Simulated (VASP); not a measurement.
Write the native input for VASP 6.6.1 that does the following.

| Item | Value |
| --- | --- |
| Task | single point |
| Functional | RPBE |
| Potentials or basis | VASP PAW PBE potentials, release 64 (Co) |
| Cutoff | 520 eV |
| k mesh | 24 × 24 × 13 |
| Occupations | fermi-dirac, width 0.1 eV |
| Spin | no spin polarisation |
| Dipole correction | no |
| Further INCAR settings | ALGO = Normal; EDIFF = 1e-06; NBANDS = 16 |

The structure of Co lies in POSCAR:

```
Co
1.0
    2.4101754050      0.0000000000      0.0000000000
   -1.2050877025      2.0872731283      0.0000000000
    0.0000000000      0.0000000000      3.8832524041
Co
2
Direct
    0.3333333333      0.6666666667      0.2500000000
    0.6666666667      0.3333333333      0.7500000000
```

These files were run (other wordings do the same):

INCAR

```
PREC     = Accurate       # precision mode
ENCUT    = 520            # plane-wave cutoff, eV
EDIFF    = 1E-6           # SCF threshold, eV
ISMEAR   = -1             # smearing method
SIGMA    = 0.1            # smearing width, eV
LREAL    = F              # projectors in reciprocal space
LASPH    = T              # aspherical terms in the spheres
NELM     = 60             # most SCF steps
ALGO     = Normal         # electronic algorithm
ISIF     = 2              # what is computed and relaxed
LWAVE    = F              # write WAVECAR
LCHARG   = F              # write CHGCAR
GGA      = RP             # functional
NBANDS   = 16             # bands
```

KPOINTS

```
regular mesh
0
Gamma
  24 24 13
```

Potentials or basis: VASP PAW PBE potentials, release 64 (Co).

The run is started by

```bash
$ cat potpaw_PBE.64/Co/POTCAR > POTCAR
$ mpirun -np 1 vasp_std > vasp.out
```

Results of the run:

The pressure is 22.3 GPa and the band gap on the k mesh is zero (bands 9 and 10 overlap by 1.67 eV).

Caveat: the cell stands under pressure; the PAW data sets were made with another functional, which shifts forces and pressure a little; the run has no spin polarisation.

Run time: 49 s on 1 thread of Intel(R) Xeon(R) 6975P-C (Granite Rapids), with other jobs on the host, peak memory 0.22 GiB.
